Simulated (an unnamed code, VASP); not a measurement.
# One calculation of AlN, two programs

```xyz
2
Lattice="3.1045 0.0000 0.0000 -1.5522 2.6885 0.0000 0.0000 0.0000 28.0000" Properties=species:S:1:pos:R:3 pbc="T T T"
Al    0.0000    1.7924   14.0000
N     1.5522    0.8962   14.0000
```

Alike in both runs: functional r2SCAN; k mesh 9 × 9 × 1; occupations gaussian, width 0.02 eV; no spin polarisation.

The unnamed code relaxed the structure, and its values are those at the end. VASP's run is a single point on that final structure, the one shown.

|  | VASP | unnamed code |
| --- | --- | --- |
| version | VASP 6.6.1 | unnamed code |
| potentials or method | VASP PAW PBE potentials, release 64 (Al, N), cutoff 580 eV | scalar-relativistic, plane waves, PAW |
| valence electrons in the cell | 8 | 8 |

|  | VASP | unnamed code | unnamed code less VASP |
| --- | --- | --- | --- |
| gap on the k mesh at the Fermi level (eV) | 3.47 | 3.47 | -0.005 |
| least direct gap on the mesh (eV) | 4.17 | 4.16 | -0.007 |

VASP's potentials were made for PBE, not for r2SCAN. The unnamed code's warnings: structure snapped to symmetry.

Cost of the runs:

|  | unnamed code | VASP |
| --- | --- | --- |
| wall time | 37 s | not given |
| run on | 1 thread | 1 core |
| processor | Arm Neoverse N1 | AMD EPYC 9R14 (Zen 4) |
| launch command | `dft run input.yaml --threads 1 --pin off --max-ram 3072MiB --backend cpu --events-out ev --progress --plain --runs-dir out` | `mpirun -np 1 vasp_std > vasp.out` |

Each time is that of a single run on a host shared with other jobs, which can slow it. The unnamed code's time covers its whole relaxation, of 2 steps. The unnamed code was a development build.
